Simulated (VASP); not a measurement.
BAs:

```
B As
1.0
     0.00000    2.38850    2.38850
     2.38850    0.00000    2.38850
     2.38850    2.38850    0.00000
B As
1 1
Direct
  0.00000 0.00000 0.00000
  0.25000 0.25000 0.25000
```

```yaml
Program: VASP 6.6.1
Task: relaxation of cell and atoms
Functional: PBE
Potentials_or_basis: VASP PAW PBE potentials, release 64 (B, As)
Cutoff: 500 eV
k_mesh: 10 × 10 × 10
Occupations: gaussian, width 0.02 eV
Spin: no spin polarisation
```

At the start: pressure 3.4 GPa; volume 13.63 Å³/atom.

Problem. How do energy, volume and symmetry change on relaxing?

Solution. Over 3 steps the energy falls by 3.6 meV/atom and the volume is 13.97 Å³/atom (+2.5 %); space group F-43m (No. 216, to 0.1 Å) before and after.

Step by step:
```tsv
step	energy change (eV)	largest force (eV/Å)	pressure (GPa)	volume (Å³)
1	0.0000	0.0000	3.44	27.25
2	-0.0037	0.0000	-2.19	28.42
3	-0.0071	0.0000	0.01	27.93
```

Final structure:
```yaml
crystal:
  lattice:
    - [0.00000, 2.40825, 2.40825]
    - [2.40825, 0.00000, 2.40825]
    - [2.40825, 2.40825, 0.00000]
  atoms:
    - { symbol: B, position: [0.00000, 0.00000, 0.00000] }
    - { symbol: As, position: [0.25000, 0.25000, 0.25000] }
```

Run time: the PBE cell relaxation behind this (2 atoms in its input) took 26 s on one MPI rank of Intel Xeon 8481C. Command: `mpirun -np 1 vasp_std > vasp.out`. The host was shared, so the time is rough.
